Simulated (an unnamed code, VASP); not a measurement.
**One calculation of HgTe, two programs**

```xyz
2
Lattice="-0.3403 3.0626 3.0626 3.0626 -0.3403 3.0626 3.0626 3.0626 -0.3403" Properties=species:S:1:pos:R:3 pbc="T T T"
Hg    0.0000    0.0000    0.0000
Te    4.3388    4.3388    4.3388
```

Alike in both runs: task single point; functional PBE; k mesh 14 × 14 × 14; occupations gaussian, width 0.15 eV; no spin polarisation.

|  | VASP | unnamed code |
| --- | --- | --- |
| version | VASP 6.6.1 | unnamed code |
| potentials or method | VASP PAW PBE potentials, release 64 (Hg, Te), cutoff 520 eV | scalar-relativistic, plane waves, PAW |
| valence electrons in the cell | 18 | 36 |

VASP gave:

- gap on the k mesh at the Fermi level (eV): none
- pressure (GPa): 7.0
- traceless stress, the component that is largest in VASP (GPa): 6.37
- rms of the force components (eV/Å): 1.335

Task: Estimate the unnamed code's values.

Result: gap on the k mesh at the Fermi level (eV): none; pressure (GPa): 6.9; traceless stress, the component that is largest in VASP (GPa): 6.29; rms of the force components (eV/Å): 1.312.

Atom by atom the forces differ by 0.023 eV/Å (rms over components). A gap of «none» marks a metal or a gap that the smearing closes. VASP's potentials hold 18 valence electrons a cell and the unnamed code's 36, so a difference there can come from the potentials and not from the codes.

Neither program's run includes spin-orbit coupling.

Cost of the runs:

|  | VASP | unnamed code |
| --- | --- | --- |
| wall time | not given | 43 s |
| run on | 1 core | 1 thread |
| processor | Intel Xeon Platinum 8488C (Sapphire Rapids) | Arm Neoverse V1 |
| launch command | `mpirun -np 1 vasp_std > vasp.out` | `dft run input.yaml --threads 1 --pin off --max-ram 2560MiB --backend cpu --events-out ev --progress --plain --runs-dir out` |

Each run was timed once on a shared host, so it is rough. A run may also have computed things that aren't shown. The unnamed code was a development build. These times show the scale of the cost.
